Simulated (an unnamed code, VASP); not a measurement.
**Two plane-wave programs on Pt3S2**

```
Pt S
1.0
     4.21160    0.00000    0.00000
    -2.10580    3.64735    0.00000
     0.00000    0.00000    5.33145
Pt S
3 2
Direct
  0.00000 0.00000 0.00000
  0.33333 0.66667 0.64353
  0.66667 0.33333 0.35647
  0.33333 0.66667 0.19860
  0.66667 0.33333 0.80140
```

Alike in both runs: functional PBE; k mesh 6 × 6 × 4; occupations gaussian, width 0.1 eV; no spin polarisation.

The unnamed code relaxed the structure, and its values are those at the end. VASP's run is a single point on that final structure, the one shown.

|  | VASP | unnamed code |
| --- | --- | --- |
| version | VASP 6.6.1 | unnamed code |
| potentials or method | VASP PAW PBE potentials, release 64 (Pt, S) | scalar-relativistic, plane waves, PAW |
| plane-wave cutoff (eV) | 520 | 420 |
| valence electrons in the cell | 42 | 66 |

VASP gave:

* gap on the k mesh at the Fermi level (eV): none
* pressure (GPa): -0.2
* rms of the force components (eV/Å): 0.006

**Question.** Which values does the unnamed code return?

**Answer.** gap on the k mesh at the Fermi level (eV): none; pressure (GPa): 0.0; rms of the force components (eV/Å): 0.004.

A gap of «none» marks a metal or a gap that the smearing closes. VASP's potentials hold 42 valence electrons a cell and the unnamed code's 66, so a difference there can come from the potentials and not from the codes.

Spin-orbit coupling is off throughout.

Run times:

|  | unnamed code | VASP |
| --- | --- | --- |
| wall time | 28 s | not given |
| run on | 1 thread | 1 core |
| processor | Intel Xeon 6975P-C (Granite Rapids) | Intel Xeon 8259CL |
| launch command | `dft run input.yaml --threads 1 --pin off --max-ram 2560MiB --backend cpu --events-out ev --progress --plain --runs-dir out` | `mpirun -np 1 vasp_std > vasp.out` |

Each time is that of a single run on a host shared with other jobs, which can slow it. The unnamed code's time covers its whole relaxation, of 8 steps. The unnamed code was a development build. These times show the scale of the cost.
